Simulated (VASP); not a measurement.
Here is a VASP 6.6.1 calculation.

The input INCAR:

```
PREC     = Accurate       # precision mode
ENCUT    = 520            # plane-wave cutoff, eV
EDIFF    = 1E-6           # SCF threshold, eV
ISMEAR   = -1             # smearing method
SIGMA    = 0.06122561905347299 # smearing width, eV
LREAL    = False          # projectors in reciprocal space
LASPH    = True           # aspherical terms in the spheres
NELM     = 80             # most SCF steps
ALGO     = Normal         # electronic algorithm
ISIF     = 2              # what is computed and relaxed
LWAVE    = False          # write WAVECAR
LCHARG   = True           # write CHGCAR
GGA      = PE             # functional
LELF     = True           # ELF
LVHAR    = True         
NBANDS   = 12             # bands
```

The input KPOINTS:

```
Automatic mesh
0
Gamma
  18 18 18
```

Contents of POSCAR:

```
Mn
1.0
    0.0000000000      1.7749401818      1.7749401818
    1.7749401818      0.0000000000      1.7749401818
    1.7749401818      1.7749401818      0.0000000000
Mn
1
Direct
    0.0000000000      0.0000000000      0.0000000000
```

Potentials or basis: VASP PAW PBE potentials, release 64 (Mn_pv).

Launch:

```console
$ cat potpaw_PBE.64/Mn_pv/POTCAR > POTCAR
$ mpirun -np 1 vasp_std > vasp.out
```

Task: Estimate the pressure.

Result: -10.3 GPa.

Caveat: the run has no spin polarisation. Spin polarisation is off, so any magnetic state and its effect on volume and gap are missing.

Cost: the PBE single point behind this took 24 s (wall time) on one MPI rank of Intel Xeon Platinum 8259CL (Skylake/Cascade Lake). The host was shared with other jobs, which can slow a run.
